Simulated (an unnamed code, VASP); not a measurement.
# One calculation of GaN, two programs

```
CELL_PARAMETERS angstrom
-3.18000 0.00000 0.00000
-1.59000 -2.75396 0.00000
-1.19250 -0.68849 10.33200
ATOMIC_POSITIONS crystal
Ga 0.10677 0.10677 0.90625
Ga 0.23177 0.23177 0.40625
Ga 0.62760 0.62760 0.15625
Ga 0.50260 0.50260 0.65625
N 0.30990 0.30990 0.09375
N 0.18490 0.18490 0.59375
N 0.58073 0.58073 0.34375
N 0.45573 0.45573 0.84375
```

Alike in both runs: task single point; functional LDA; k mesh 10 × 10 × 3; occupations gaussian, width 0.05 eV; no spin polarisation.

```csv
,VASP,unnamed code
version,VASP 6.6.1,unnamed code
potentials or method,"VASP PAW LDA potentials, release 64 (Ga_d, N), cutoff 520 eV","scalar-relativistic, plane waves, PAW"
valence electrons in the cell,72,72
```

|  | VASP | unnamed code | unnamed code less VASP |
| --- | --- | --- | --- |
| gap on the k mesh at the Fermi level (eV) | 0.99 | 0.98 | -0.015 |
| least direct gap on the mesh (eV) | 0.99 | 0.98 | -0.015 |
| pressure (GPa) | -4.2 | -5.2 | -0.99 |
| traceless stress, the component that is largest in VASP (GPa) | 6.93 | 7.05 | +0.125 |
| rms of the force components (eV/Å) | 0.406 | 0.407 | +0.0016 |

LDA's correlation is that of Perdew and Zunger in VASP and of Perdew and Wang (1992) in the unnamed code. Atom by atom the forces differ by 0.011 eV/Å (rms over components).

Time and hardware:

- unnamed code: 18 s of wall time on 2 threads of an Arm Neoverse V1, started by `dft run input.yaml --threads 2 --pin off --max-ram 5120MiB --backend cpu --events-out ev --progress --plain --runs-dir out`.

Each time is that of a single run on a host shared with other jobs, which can slow it. A time includes anything else that the run computed. The unnamed code was a development build. These times show the scale of the cost.
